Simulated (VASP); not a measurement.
# Ca: single point with LDA

The system is Ca.

```xyz
1
Lattice="3.4887 0.0000 0.0000 0.0000 3.4887 0.0000 0.0000 0.0000 3.4887" Properties=species:S:1:pos:R:3 pbc="T T T"
Ca    0.0000    0.0000    0.0000
```

This isn't the form of Ca at room conditions, which is fcc.

```json
{"Program": "VASP 6.6.1", "Task": "single point", "Functional": "LDA", "Potentials or basis": "VASP PAW LDA potentials, release 64 (Ca_sv)", "Cutoff": "500 eV", "k mesh": "16 × 16 × 16", "Occupations": "gaussian, width 0.15 eV", "Spin": "no spin polarisation"}
```

```json
{
  "Pressure": "-1.2 GPa",
  "Band gap on the k mesh": "zero (bands 5 and 6 overlap by 1.04 eV)"
}
```

Levels at points of the mesh, in eV from the Fermi level:
```
           k point  band 2  band 3  band 4  band 5  band 6  band 7  band 8  band 9
(0.00, 0.00, 0.00)  -22.86  -22.86  -22.86   -3.85    0.72    0.72    4.06    4.06
(0.50, 0.00, 0.00)  -23.10  -22.84  -22.84   -1.23   -0.40    1.22    2.81    2.81
(0.50, 0.50, 0.00)  -23.07  -23.07  -22.82   -0.39    0.82    2.43    2.43    3.11
(0.50, 0.50, 0.50)  -23.04  -23.04  -23.04    0.64    0.64    0.64    4.84    4.84
```

Wall time 49 s on 1 thread of Intel Xeon 8481C, with other jobs on the host, peak memory 0.19 GiB.
